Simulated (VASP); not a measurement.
Input of a VASP 6.6.1 run:

INCAR

```
SYSTEM = Si4F
PREC = Accurate
ENCUT = 1350
EDIFF = 1E-7
ISMEAR = 0
SIGMA = 0.1
LREAL = .FALSE.
LASPH = .TRUE.
NELM = 120
ALGO = Normal
ISIF = 3
LWAVE = .FALSE.
LCHARG = .FALSE.
GGA = PE
IBRION = 2
NSW = 90
EDIFFG = -0.04
GGA_COMPAT = .FALSE.
NELMIN = 4
```

Contents of KPOINTS:

```
Automatic mesh
0
G
  6 6 4
  0 0 0
```

File POSCAR:

```
Si4F
1.0
    4.0142102300      0.0000000000      0.0000000000
   -2.0071051100      3.4764080300      0.0000000000
    0.0000000000      0.0000000000      6.1834999100
Si F
4 1
Direct
    0.5000000000      0.0000000000      0.0414101200
    0.0000000000      0.5000000000      0.0414101200
    0.5000000000      0.5000000000      0.0414101200
    0.0000000000      0.0000000000      0.9524718700
    0.0000000000      0.0000000000      0.5452937600
```

Potentials or basis: VASP PAW PBE potentials, release 64 (Si, F_h).

Command:

```sh
$ cat potpaw_PBE.64/Si/POTCAR potpaw_PBE.64/F_h/POTCAR > POTCAR
$ mpirun -np 1 vasp_std > vasp.out
```

Estimate the relaxed volume.

22.96 Å³/atom.

Estimate the band gap on the k mesh.

zero (an odd number of electrons rules out a gap without spin polarisation).

Forces in eV/Å, atoms in the order of the input:
```
Si   0.000  0.000 -0.012
Si   0.000  0.000 -0.012
Si   0.000  0.000 -0.012
Si   0.000  0.000  0.030
F    0.000  0.000  0.007
```

Caveat: the volume moved by over 15 % at a fixed basis, so the end points are rough; an odd number of electrons without spin polarisation forces a metal; a magnetic or distorted state may lie lower.

Run time: the PBE cell relaxation behind this (5 atoms in its input) took 32 min of wall time on one MPI rank of Intel Xeon Platinum 8259CL (Skylake/Cascade Lake). The host was shared with other jobs.
